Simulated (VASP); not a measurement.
# SiO2 (P1) in VASP: single point with PBE

Aim: the single point of SiO2 with PBE.

Everything below comes from runs of VASP 6.6.1. Logs are shortened: lines on timing, memory, paths and dates and some standing lists are left out, and cuts for length are marked.

**1. The cell of the first run**

The typed cell holds 24 atoms: a = 7.108 Å, b = 7.108 Å, c = 7.372 Å, α = 90.00°, β = 90.00°, γ = 90.00°.

**2. Single point, PBE**

Input file INCAR:

```
  PREC = Accurate
  ENCUT = 600
  EDIFF = 1E-6
  ISMEAR = 0
  SIGMA = 0.02
  LREAL = F
  LASPH = T
  NELM = 120
  ALGO = Normal
  ISIF = 2
  LWAVE = F
  LCHARG = T
  GGA = PE
  LELF = T
  LVHAR = T
  NBANDS = 82
  GGA_COMPAT = F
```

Input file KPOINTS:

```
Automatic mesh
0
Gamma
  2 2 2
  0.5 0.5 0.5
```

Input file POSCAR:

```
SiO2
1.0
    5.0262964608     -5.0262964608      0.0000000000
   -5.0262964608     -5.0262964608      0.0000000000
    0.0000000000      0.0000000000     -7.3717295607
Si O
8 16
Direct
    0.5011670905      0.4998417572      0.0001992922
    0.0005518445      0.4990579215      0.5001679111
    0.0011141796      0.9998456923      1.0001076784
    0.5005233255      0.9991059666      0.5001416272
    0.7505064525      0.2491389694      0.2501676198
    0.2512492557      0.2497823742      0.7501827522
    0.2504260786      0.7491394440      0.2501411381
    0.7512136825      0.7497064535      0.7501250592
    0.9214420963      0.3275645646      0.3757269126
    0.4227855722      0.3290201330      0.8744823773
    0.4212925038      0.8277085092      0.3756798681
    0.9227676519      0.8290619257      0.8743258571
    0.8295371082      0.0782957621      0.1248357125
    0.3297483221      0.0781863575      0.6255194614
    0.3295759130      0.5782817611      0.1249084498
    0.8296996343      0.5780585070      0.6255071366
    0.6719680518      0.4207056383      0.1254999899
    0.1721323183      0.4205647909      0.6248471309
    0.1718816144      0.9206187353      0.1253801337
    0.6720573386      0.9204255332      0.6247521729
    0.5790257108      0.1700314074      0.3746201225
    0.0803972096      0.1714267618      0.8758882915
    0.0789618607      0.6699862723      0.3745916688
    0.5804108300      0.6713880684      0.8759109031
```

Potentials or basis: VASP PAW PBE potentials, release 64 (Si, O).

Command:

```
> cat potpaw_PBE.64/Si/POTCAR potpaw_PBE.64/O/POTCAR > POTCAR
> mpirun -np 1 vasp_std > vasp.out
```

OUTCAR:

```text
PREC = Accurate
   ENCUT = 600
   EDIFF = 1E-6
   ISMEAR = 0
   LREAL = F
   LASPH = T
   NELM = 120
   ISIF = 2
   GGA = PE

 ion  position               nearest neighbor table
   1  0.501  0.500  0.000-  17 1.63  24 1.63  10 1.63  15 1.63   7 3.12   8 3.12   6 3.12   5 3.12

   2  0.001  0.499  0.500-  18 1.63   9 1.63  23 1.63  16 1.63   8 3.12   5 3.12   7 3.12   6 3.12

   3  0.001  1.000  0.000-  19 1.63  12 1.63  22 1.63  13 1.63   5 3.12   6 3.12   8 3.12   7 3.12

   4  0.501  0.999  0.500-  20 1.63  11 1.63  21 1.63  14 1.63   5 3.12   6 3.12   7 3.12   8 3.12

   5  0.751  0.249  0.250-  17 1.63  21 1.63   9 1.63  13 1.63   2 3.12   3 3.12   4 3.12   1 3.12

   6  0.251  0.250  0.750-  10 1.63  18 1.63  14 1.63  22 1.63   2 3.12   3 3.12   1 3.12   4 3.12

   7  0.250  0.749  0.250-  19 1.63  11 1.63  23 1.63  15 1.63   1 3.12   2 3.12   3 3.12   4 3.12

   8  0.751  0.750  0.750-  20 1.63  12 1.63  24 1.63  16 1.63   2 3.12   1 3.12   3 3.12   4 3.12

   9  0.921  0.328  0.376-   2 1.63   5 1.63
  10  0.423  0.329  0.874-   6 1.63   1 1.63
  11  0.421  0.828  0.376-   4 1.63   7 1.63
  12  0.923  0.829  0.874-   8 1.63   3 1.63
  13  0.830  0.078  0.125-   3 1.63   5 1.63
  14  0.330  0.078  0.626-   6 1.63   4 1.63
[... 8 lines left out ...]
  23  0.079  0.670  0.375-   7 1.63   2 1.63
  24  0.580  0.671  0.876-   1 1.63   8 1.63

  LATTYP: Found a simple tetragonal cell.
 ALAT       =     7.1082566234
 C/A-ratio  =     1.0370657605

  Lattice vectors:

 A1 = (   5.0262964608,  -5.0262964608,   0.0000000000)
 A2 = (  -5.0262964608,  -5.0262964608,   0.0000000000)
 A3 = (   0.0000000000,   0.0000000000,  -7.3717295607)

Analysis of symmetry for initial positions (statically):
=====================================================================
 Subroutine PRICEL returns:
 Original cell was already a primitive cell.

 Routine SETGRP: Setting up the symmetry group for a
 simple tetragonal supercell.

 Subroutine GETGRP returns: Found  1 space group operations
 (whereof  1 operations were pure point group operations)
 out of a pool of 16 trial point group operations.

The static configuration has the point symmetry C_1 .

Analysis of symmetry for dynamics (positions and initial velocities):
=====================================================================
 Subroutine PRICEL returns:
 Original cell was already a primitive cell.

 Routine SETGRP: Setting up the symmetry group for a
 simple tetragonal supercell.

 Subroutine GETGRP returns: Found  1 space group operations
 (whereof  1 operations were pure point group operations)
 out of a pool of 16 trial point group operations.

The dynamic configuration has the point symmetry C_1 .

 Subroutine INISYM returns: Found  1 space group operations
 (whereof  1 operations are pure point group operations),
 and found     1 'primitive' translations

----------------------------------------------------------------------------------------

                                     Primitive cell

  volume of cell :     372.4737

  direct lattice vectors                    reciprocal lattice vectors
     5.026296461 -5.026296461  0.000000000     0.099476822 -0.099476822  0.000000000
    -5.026296461 -5.026296461  0.000000000    -0.099476822 -0.099476822  0.000000000
     0.000000000  0.000000000 -7.371729561     0.000000000  0.000000000 -0.135653376

  length of vectors
     7.108256623  7.108256623  7.371729561     0.140681471  0.140681471  0.135653376

  position of ions in fractional coordinates (direct lattice)
     0.501167090  0.499841757  0.000199292
     0.000551845  0.499057921  0.500167911
     0.001114180  0.999845692  0.000107678
     0.500523325  0.999105967  0.500141627
     0.750506452  0.249138969  0.250167620
     0.251249256  0.249782374  0.750182752
[... 16 lines left out ...]
     0.078961861  0.669986272  0.374591669
     0.580410830  0.671388068  0.875910903

  ion indices of the primitive-cell ions
   primitive index   ion index
                 1           1
                 2           2
                 3           3
                 4           4
                 5           5
                 6           6
[... 16 lines left out ...]
                23          23
                24          24

----------------------------------------------------------------------------------------

 KPOINTS: Automatic mesh

Automatic generation of k-mesh.
 Grid dimensions read from file:
 generate k-points for:    2    2    2

 Generating k-lattice:

  Cartesian coordinates                     Fractional coordinates (reciprocal lattice)
     0.049738411 -0.049738411  0.000000000     0.500000000  0.000000000  0.000000000
    -0.049738411 -0.049738411  0.000000000     0.000000000  0.500000000  0.000000000
     0.000000000  0.000000000 -0.067826688     0.000000000  0.000000000  0.500000000

  Length of vectors
     0.070340736  0.070340736  0.067826688

  Shift w.r.t. Gamma in fractional coordinates (k-lattice)
     0.500000000  0.500000000  0.500000000

 Subroutine IBZKPT returns following result:
 ===========================================

 Found      4 irreducible k-points:

 Following reciprocal coordinates:
            Coordinates               Weight
  0.250000  0.250000  0.250000      2.000000
 -0.250000  0.250000  0.250000      2.000000
 -0.250000 -0.250000  0.250000      2.000000
  0.250000 -0.250000  0.250000      2.000000
   k-points           NKPTS =      4   k-points in BZ     NKDIM =      4   number of bands    NBANDS=     82
   number of dos      NEDOS =    301   number of ions     NIONS =     24
   total plane-waves  NPLWV = 216000
   dimension x,y,z NGX =    60 NGY =   60 NGZ =   60
   dimension x,y,z NGXF=   120 NGYF=  120 NGZF=  120
   ions per type =               8  16
   NGX,Y,Z   is equivalent  to a cutoff of  14.03, 14.03, 13.53 a.u.
   NGXF,Y,Z  is equivalent  to a cutoff of  28.07, 28.07, 27.06 a.u.
 SYSTEM =  unknown system
   PREC   = accura    normal or accurate (medium, high low for compatibility)
   ISTART =      0    job   : 0-new  1-cont  2-samecut
   ICHARG =      2    charge: 1-file 2-atom 10-const
   ISPIN  =      1    spin polarized calculation?
   LNONCOLLINEAR =      F non collinear calculations
   LSORBIT =      F    spin-orbit coupling
   LASPH  =      T    aspherical Exc in radial PAW
   ENCUT  =  600.0 eV  44.10 Ry    6.64 a.u.  14.20 14.20 14.72*2*pi/ulx,y,z
   NELM   =    120;   NELMIN=  2; NELMDL= -5     # of ELM steps
   EDIFF  = 0.1E-05   stopping-criterion for ELM
   LREAL  =      F    real-space projection
   EDIFFG = 0.1E-04   stopping-criterion for IOM
   NSW    =      0    number of steps for IOM
   IBRION =     -1    ionic relax: 0-MD 1-quasi-New 2-CG
   NFREE  =      0    steps in history (QN), initial steepest desc. (CG)
   ISIF   =      2    stress and relaxation
   ISYM   =      2    0-nonsym 1-usesym 2-fastsym
   POTIM  = 0.5000    time-step for ionic-motion
   TEBEG  =    0.0;   TEEND  =   0.0 temperature during run
   PSTRESS=    0.0 pullay stress
   NELECT =     128.0000    total number of electrons
   NUPDOWN=      -1.0000    fix difference up-down
   EMIN   =  10.00;   EMAX   =-10.00  energy-range for DOS
   EFERMI =   0.00;   METHOD = LEGACY
   ISMEAR =     0;   SIGMA  =   0.02  broadening in eV -4-tet -1-fermi 0-gaus
   EFERMI_NEDOS =   21; number of points for ismear=-14 and -15
   IALGO  =     38    algorithm
   IMIX   =      4    mixing-type and parameters
     AMIX     =   0.40;   BMIX     =  1.00
     AMIX_MAG =   1.60;   BMIX_MAG =  1.00
  volume/ion in A,a.u.               =      15.52       104.73
  Fermi-wavevector in a.u.,A,eV,Ry     =   1.146691  2.166931 17.890295  1.314900
  Thomas-Fermi vector in A             =   2.283374
   LORBIT       =      0    0 simple, 1 ext, 2 COOP (PROOUT), +10 PAW based schemes
   GGA     = PE    functional components
   LHFCALC =     F    Hartree Fock is set to
   AEXX    =    0.0000 exact exchange contribution
   IVDW    =     0    specifies the selected vdW correction
   LEPSILON=     F    determine dielectric tensor
   LRPA    =     F    only Hartree local field effects (RPA)
 non-spin polarized calculation
 Gauss-broadening in eV      SIGMA  =   0.02
  energy-cutoff  :      600.00
  volume of cell :      372.47
 maximum number of plane-waves:     12419
 NGX is ok and might be reduce to    60
   NGX = 29   NGY = 29   NGZ = 29

 number of electron     127.9999931 magnetization

 Free energy of the ion-electron system (eV)
  ---------------------------------------------------
  ext. energy  EPLUGINS =         0.00000000
  ---------------------------------------------------
  free energy    TOTEN  =      -190.02900883 eV

  energy without entropy =     -190.02900883  energy(sigma->0) =     -190.02900883

 E-fermi :  -0.5450     XC(G=0):  -8.0112

 val. band max:       -0.7258712178   @ k =  -0.2500   0.2500   0.2500
 cond. band min:       5.9549159923   @ k =   0.2500  -0.2500   0.2500
 fundamental gap:      6.6807872101
 Fermi energy:        -0.5450455636

 k-point     1 :       0.2500    0.2500    0.2500
  band No.  band energies     occupation
      1     -19.5685      2.00000
      2     -19.1908      2.00000
      3     -19.1907      2.00000
      4     -19.1877      2.00000
      5     -18.5097      2.00000
      6     -18.5097      2.00000
[... 68 lines left out ...]
     75       8.9095      0.00000
     76       8.9101      0.00000

 k-point     2 :      -0.2500    0.2500    0.2500
  band No.  band energies     occupation
      1     -19.5685      2.00000
      2     -19.1908      2.00000
      3     -19.1908      2.00000
      4     -19.1876      2.00000
      5     -18.5097      2.00000
      6     -18.5097      2.00000
[... 68 lines left out ...]
     75       8.9088      0.00000
     76       8.9090      0.00000

 k-point     3 :      -0.2500   -0.2500    0.2500
  band No.  band energies     occupation
      1     -19.5685      2.00000
      2     -19.1908      2.00000
      3     -19.1907      2.00000
      4     -19.1877      2.00000
      5     -18.5097      2.00000
      6     -18.5097      2.00000
[... 68 lines left out ...]
     75       8.9090      0.00000
     76       8.9096      0.00000

 k-point     4 :       0.2500   -0.2500    0.2500
  band No.  band energies     occupation
      1     -19.5685      2.00000
      2     -19.1908      2.00000
      3     -19.1908      2.00000
      4     -19.1877      2.00000
      5     -18.5097      2.00000
      6     -18.5097      2.00000
[... 68 lines left out ...]
     75       8.9101      0.00000
     76       8.9104      0.00000
 [bands above 76 left out]

------------------------ aborting loop because EDIFF is reached ----------------------------------------

  FORCE on cell =-STRESS in cart. coord.  units (eV):
  Direction    XX          YY          ZZ          XY          YZ          ZX
  --------------------------------------------------------------------------------------
  -------------------------------------------------------------------------------------
  Total       -0.2194519     -0.2221219     -0.0709043      0.0008940      0.0121583     -0.0315755
  in kB       -0.9439617     -0.9554466     -0.3049914      0.0038454      0.0522984     -0.1358203
  external PRESSURE =      -0.7347999 kB  Pullay stress =       0.0000000 kB

 VOLUME and BASIS-vectors are now :
 -----------------------------------------------------------------------------
  energy-cutoff  :      600.00
  volume of cell :      372.47
      direct lattice vectors                 reciprocal lattice vectors
     5.026296461 -5.026296461  0.000000000     0.099476822 -0.099476822  0.000000000
    -5.026296461 -5.026296461  0.000000000    -0.099476822 -0.099476822  0.000000000
     0.000000000  0.000000000 -7.371729561     0.000000000  0.000000000 -0.135653376

 POSITION                                       TOTAL-FORCE (eV/Angst)
 -----------------------------------------------------------------------------------
      0.00666     -5.03137     -0.00147         0.000201      0.000045     -0.000306
     -2.50564     -2.51119     -3.68710        -0.000156     -0.000039      0.000244
     -5.01992     -5.03112     -0.00079         0.000407     -0.000099      0.000321
     -2.50602     -7.53758     -3.68691        -0.000331     -0.000064     -0.000264
      2.52002     -5.02451     -1.84417        -0.000053     -0.000092     -0.000107
      0.00737     -2.51833     -5.53014        -0.000150      0.000464     -0.000683
[... 16 lines left out ...]
     -2.97066     -3.76444     -2.76139         0.007733     -0.000123      0.000165
     -0.45728     -6.29191     -6.45698         0.007843      0.000704      0.000984
 -----------------------------------------------------------------------------------
    total drift:                                0.001153     -0.000379     -0.000593

  FREE ENERGIE OF THE ION-ELECTRON SYSTEM (eV)
  ---------------------------------------------------
  free  energy   TOTEN  =      -190.0290088256 eV

  energy  without entropy=     -190.0290088256  energy(sigma->0) =     -190.02900883
```

Run time: 4.1 min. Hardware: 1 thread of Oxide Virtual Turin-like, shared host; peak memory 0.48 GiB.

Results:

* Free energy: -190.0290 eV
* Pressure: -0.1 GPa
* Largest force: 0.009 eV/Å
* Band gap on the k mesh: 6.68 eV

Forces in eV/Å, atoms in the order of the input:
```
Si   0.000  0.000  0.000
Si   0.000  0.000  0.000
Si   0.000  0.000  0.000
Si   0.000  0.000  0.000
Si   0.000  0.000  0.000
Si   0.000  0.000 -0.001
Si   0.000 -0.001  0.000
Si   0.000  0.000  0.000
O   -0.008  0.000  0.000
O   -0.007  0.001 -0.001
O   -0.007  0.001  0.000
O   -0.008  0.001 -0.002
O   -0.001 -0.008  0.000
O    0.000 -0.008  0.001
O    0.000 -0.008  0.000
O    0.000 -0.009  0.001
O    0.000  0.007  0.001
O    0.000  0.008  0.000
O    0.000  0.007 -0.001
O   -0.001  0.007  0.000
O    0.008  0.000  0.000
O    0.008  0.000  0.001
O    0.008  0.000  0.000
O    0.008  0.001  0.001
```

Caveat: a shifted mesh leaves out Γ, where band edges can lie. A k mesh can miss the band edges.
